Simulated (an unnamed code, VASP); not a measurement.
Two plane-wave programs on VIrC6N6

```
V Ir C N
1.0
     0.00000    5.09450    5.09450
     5.09450    0.00000    5.09450
     5.09450    5.09450    0.00000
V Ir C N
1 1 6 6
Direct
  0.50000 0.50000 0.50000
  0.00000 0.00000 0.00000
  0.81186 0.18814 0.18814
  0.18814 0.81186 0.18814
  0.18814 0.18814 0.81186
  0.18814 0.81186 0.81186
  0.81186 0.18814 0.81186
  0.81186 0.81186 0.18814
  0.69703 0.30297 0.30297
  0.30297 0.69703 0.30297
  0.30297 0.30297 0.69703
  0.30297 0.69703 0.69703
  0.69703 0.30297 0.69703
  0.69703 0.69703 0.30297
```

Alike in both runs: task single point; functional PBE; k mesh 4 × 4 × 4; occupations gaussian, width 0.1 eV; collinear spin.

|  | VASP | unnamed code |
| --- | --- | --- |
| version | VASP 6.6.1 | unnamed code |
| potentials or method | VASP PAW PBE potentials, release 64 (V_sv, Ir, C, N) | scalar-relativistic, plane waves, PAW |
| plane-wave cutoff (eV) | 520 | 420 |
| valence electrons in the cell | 76 | 84 |

The unnamed code gave:

* gap on the k mesh at the Fermi level (eV): none
* pressure (GPa): 6.4
* rms of the force components (eV/Å): 1.079
* net moment per atom (μB): 0.14
* size of the moment on the site where the two differ most (μB): 1.34

Which values does VASP return?

gap on the k mesh at the Fermi level (eV): none; pressure (GPa): 7.1; rms of the force components (eV/Å): 0.971; net moment per atom (μB): 0.14; size of the moment on the site where the two differ most (μB): 1.65.

Site moments also hang on the region over which each program counts them. Atom by atom the forces differ by 0.156 eV/Å (rms over components). A gap of «none» marks a metal or a gap that the smearing closes. The functional is the same, so the differences come from potentials, cutoffs and numerics. VASP's potentials hold 76 valence electrons a cell and the unnamed code's 84, so a difference there can come from the potentials and not from the codes.

Neither program's run includes spin-orbit coupling. Noted on VASP's run: the standard files for N, O and F lose accuracy on very short bonds.

How long it took:

|  | VASP | unnamed code |
| --- | --- | --- |
| wall time | not given | 11 s |
| run on | 1 core | 1 thread |
| processor | Intel Xeon Platinum 8488C (Sapphire Rapids) | AMD EPYC 9R45 (Zen 5) |
| launch command | `mpirun -np 1 vasp_std > vasp.out` | `dft run input.yaml --threads 1 --pin off --max-ram 2560MiB --backend cpu --events-out ev --progress --plain --runs-dir out` |

Each run was timed once on a shared host, so it is rough. A time includes anything else that the run computed. The unnamed code was a development build. These times show the scale of the cost.
